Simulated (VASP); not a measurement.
Set up this calculation in VASP 6.6.1, as the native input.

```
Task                   : single point
Functional             : PBE
Potentials or basis    : VASP PAW PBE potentials, release 64 (Na_pv, F)
Cutoff                 : 460 eV
k mesh                 : 14 × 14 × 14
Occupations            : tetrahedron, width 0.03 eV
Spin                   : no spin polarisation
Tolerance level        : standard
Purpose                : density of states
K density              : 8 × 8 × 8
Further INCAR settings : ALGO = Normal; EDIFF = 1e-06; NBANDS = 23
```

Crystal: NaF.

```
CELL_PARAMETERS angstrom
0.00000 2.32000 2.32000
2.32000 0.00000 2.32000
2.32000 2.32000 0.00000
ATOMIC_POSITIONS crystal
Na 0.00000 0.00000 0.00000
F 0.50000 0.50000 0.50000
```

One way to write it, as run:

POSCAR

```
NaF
1.0
    0.0000000000      2.3200000000      2.3200000000
    2.3200000000      0.0000000000      2.3200000000
    2.3200000000      2.3200000000      0.0000000000
Na F
1 1
Direct
    0.0000000000      0.0000000000      0.0000000000
    0.5000000000      0.5000000000      0.5000000000
```

INCAR.step1

```
SYSTEM = NaF
  GGA = PE
  ISMEAR = 0
  SIGMA = 0.03
  LWAVE = .FALSE.
  LCHARG = .TRUE.
  NBANDS = 23
  PREC = Accurate
  LASPH = .TRUE.
  LREAL = .FALSE.
  ALGO = Normal
  EDIFF = 1E-6
  NELM = 120
  GGA_COMPAT = .FALSE.
  ENCUT = 460
  EFERMI = MIDGAP
```

KPOINTS.step1

```
k-points
0
Gamma
  8 8 8
```

INCAR.step2

```
SYSTEM = NaF
  GGA = PE
  ISMEAR = -5
  LWAVE = .FALSE.
  LCHARG = .FALSE.
  NBANDS = 23
  PREC = Accurate
  LASPH = .TRUE.
  LREAL = .FALSE.
  ALGO = Normal
  EDIFF = 1E-6
  NELM = 120
  GGA_COMPAT = .FALSE.
  ENCUT = 460
  EFERMI = MIDGAP
  NEDOS = 2001
  LORBIT = 11
  EMIN = -15.9647
  EMAX = 9.0353
  ICHARG = 11
```

KPOINTS.step2

```
Automatic mesh
0
Gamma
  14 14 14
  0 0 0
```

Potentials or basis: VASP PAW PBE potentials, release 64 (Na_pv, F).

Command:

```console
$ cat potpaw_PBE.64/Na_pv/POTCAR potpaw_PBE.64/F/POTCAR > POTCAR
$ cp INCAR.step1 INCAR
$ cp KPOINTS.step1 KPOINTS
$ mpirun -np 1 vasp_std > vasp.out
$ cp INCAR.step2 INCAR
$ cp KPOINTS.step2 KPOINTS
$ mpirun -np 1 vasp_std > vasp.out
```

Results of the run:

The band gap on the k mesh is 6.28 eV. The valence electrons inside the program's atomic spheres are Na 6.04; F 6.12.

Wall time 12 s on 1 thread of Intel(R) Xeon(R) 6975P-C (Granite Rapids) (shared host), peak memory 0.15 GiB.
